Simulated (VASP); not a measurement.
# BeS5: relaxation of cell and atoms with PBE

BeS5:

```xyz
6
Lattice="5.3532 0.0000 0.0000 0.0000 5.3532 0.0000 0.0000 0.0000 4.3267" Properties=species:S:1:pos:R:3 pbc="T T T"
Be    2.6766    2.6766    0.0000
S     2.6766    2.6766    2.1634
S     1.2775    1.2775    0.0000
S     4.0757    4.0757    0.0000
S     4.0757    1.2775    0.0000
S     1.2775    4.0757    0.0000
```

The cell was generated, and may not be a known phase.

```json
{
  "Program": "VASP 6.6.1",
  "Task": "relaxation of cell and atoms",
  "Functional": "PBE",
  "Potentials or basis": "VASP PAW PBE potentials, release 64 (Be, S)",
  "Cutoff": "600 eV",
  "k mesh": "4 × 4 × 4",
  "Occupations": "gaussian, width 0.1 eV",
  "Spin": "no spin polarisation",
  "Dipole correction": "no",
  "Further INCAR settings": "ALGO = Normal; EDIFF = 1e-06; IBRION = 2; EDIFFG = -0.04; NSW = 90; ISIF = 3"
}
```

| Item | Value |
| --- | --- |
| Relaxed volume | 31.15 Å³/atom |
| Relaxed cell | a = 7.099 Å, b = 7.099 Å, c = 3.709 Å, α = 90.00°, β = 90.00°, γ = 90.00° |
| Space group after relaxing (to 0.1 Å) | P4/mmm (No. 123) |
| Energy gained by relaxing | 403.9 meV/atom |
| Ionic steps | 24 |
| Pressure after relaxing | 0.0 GPa |
| Largest force after relaxing | 0.032 eV/Å |
| Band gap on the k mesh | zero (bands 16 and 17 overlap by 0.42 eV) |

Forces in eV/Å, atoms in the order of the input:
```
Be   0.000  0.000  0.000
S    0.000  0.000  0.000
S   -0.023 -0.023  0.000
S    0.023  0.023  0.000
S    0.023 -0.023  0.000
S   -0.023  0.023  0.000
```

Stress tensor (GPa, compression positive):
```
 0.12  0.00  0.00
 0.00  0.12  0.00
 0.00  0.00 -0.19
```

The path:
```tsv
step	energy change (eV)	largest force (eV/Å)	pressure (GPa)	volume (Å³)
1	0.0000	2.0900	4.08	123.99
2	-0.6564	1.1622	-2.04	133.67
3	-0.7732	1.0367	-3.66	138.19
4	-0.8805	1.0732	-5.42	147.53
5	-1.3371	0.2888	-0.86	138.44
6	-1.3396	0.1279	-1.30	139.00
7	-1.5401	0.1075	0.10	133.98
8	-1.6865	0.0607	2.37	127.86
9	-1.2930	0.0538	10.89	115.26
10	-1.7011	0.0513	3.13	126.20
11	-1.8237	0.6829	1.17	129.76
12	-1.8279	0.8606	0.75	130.69
13	-1.9611	0.7907	0.32	135.29
14	-2.2629	0.2518	1.12	149.15
15	-1.5602	3.2383	8.84	176.69
16	-2.2630	0.7944	3.31	154.77
17	-2.3154	0.5403	2.55	160.17
18	-2.3751	0.0177	1.27	173.21
19	-2.3812	0.1640	0.90	178.36
20	-2.4039	0.1374	0.56	181.02
21	-2.4204	0.0517	-0.28	189.12
22	-2.4230	0.0729	-0.08	186.97
23	-2.4230	0.0747	-0.07	186.80
24	-2.4236	0.0321	0.02	186.90
```

Final structure:
```
Be S
1.0
     7.09857    0.00000    0.00000
     0.00000    7.09857    0.00000
     0.00000    0.00000    3.70905
Be S
1 5
Direct
  0.50000 0.50000 0.00000
  0.50000 0.50000 0.50000
  0.14963 0.14963 0.00000
  0.85037 0.85037 0.00000
  0.85037 0.14963 0.00000
  0.14963 0.85037 0.00000
```

Levels at points of the mesh, in eV from the Fermi level:
| k point | band 12 | band 13 | band 14 | band 15 | band 16 | band 17 | band 18 | band 19 | band 20 |
| --- | --- | --- | --- | --- | --- | --- | --- | --- | --- |
| (0.00, 0.00, 0.00) | -2.80 | -2.80 | -1.72 | -1.72 | 0.37 | 0.37 | 0.65 | 2.55 | 2.56 |
| (0.50, 0.00, 0.00) | -3.21 | -3.05 | -1.73 | -1.72 | -0.31 | 0.34 | 0.64 | 2.38 | 3.28 |
| (0.50, 0.50, 0.00) | -2.96 | -2.96 | -1.73 | -1.73 | -0.02 | -0.02 | 0.64 | 1.71 | 2.11 |
| (0.00, 0.00, 0.50) | -3.35 | -3.35 | -1.98 | -1.98 | -0.75 | 0.56 | 0.56 | 2.05 | 2.05 |
| (0.50, 0.00, 0.50) | -3.30 | -3.26 | -2.22 | -2.09 | -0.55 | 0.21 | 0.61 | 1.24 | 1.75 |
| (0.50, 0.50, 0.50) | -3.39 | -3.39 | -1.96 | -1.96 | -0.79 | -0.02 | -0.02 | 2.33 | 2.33 |

Run time: 18 min on 1 thread of Intel(R) Xeon(R) 6975P-C (Granite Rapids), with other jobs on the host, peak memory 0.3 GiB.

Caveat: the k points lie up to 0.42 Å⁻¹ apart in the final cell; the volume moved by over 15 % at a fixed basis, so the end points are rough; semilocal functionals underestimate gaps, and a narrow one can read as zero.
